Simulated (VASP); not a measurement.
## TaBiO: single point with PBE

The system is TaBiO.

```
Ta Bi O
1.0
     3.83044    0.00000    0.00000
     0.00000    3.83044    0.00000
     0.00000    0.00000    8.25199
Ta Bi O
2 2 2
Direct
  0.50000 0.50000 0.50000
  0.00000 0.00000 0.50000
  0.00000 0.50000 0.83327
  0.50000 0.00000 0.16673
  0.50000 0.50000 0.00000
  0.00000 0.00000 0.00000
```

- Program: VASP 6.6.1
- Task: single point
- Functional: PBE
- Potentials or basis: VASP PAW PBE potentials, release 64 (Ta_pv, Bi_d, O)
- Cutoff: 600 eV
- k mesh: 3 × 3 × 2
- Occupations: gaussian, width 0.15 eV
- Spin: no spin polarisation
- Dipole correction: no
- Further INCAR settings: ALGO = Normal; EDIFF = 1e-06; NBANDS = 41

The pressure is -0.1 GPa and the largest force is 0.040 eV/Å. The band gap on the k mesh is zero (bands 32 and 33 overlap by 0.36 eV).

Forces in eV/Å, atoms in the order of the input:
```
Ta   0.000  0.000  0.000
Ta   0.000  0.000  0.000
Bi   0.000  0.000  0.040
Bi   0.000  0.000 -0.040
O    0.000  0.000  0.000
O    0.000  0.000  0.000
```

Levels at points of the mesh, in eV from the Fermi level:
| k point | band 28 | band 29 | band 30 | band 31 | band 32 | band 33 | band 34 | band 35 | band 36 | band 37 |
| --- | --- | --- | --- | --- | --- | --- | --- | --- | --- | --- |
| (0.00, 0.00, 0.00) | -2.50 | -2.36 | -0.95 | -0.90 | -0.90 | 0.18 | 1.72 | 3.20 | 3.20 | 3.35 |
| (0.00, 0.00, 0.50) | -2.46 | -2.36 | -0.77 | -0.77 | -0.38 | -0.30 | 1.79 | 2.00 | 2.00 | 4.01 |

Wall time 30 s on 1 thread of Intel Xeon 8481C, with other jobs on the host, peak memory 0.26 GiB.

Caveat: the k points lie up to 0.55 Å⁻¹ apart; spin-orbit coupling is left out, which moves the levels of the heavy elements.
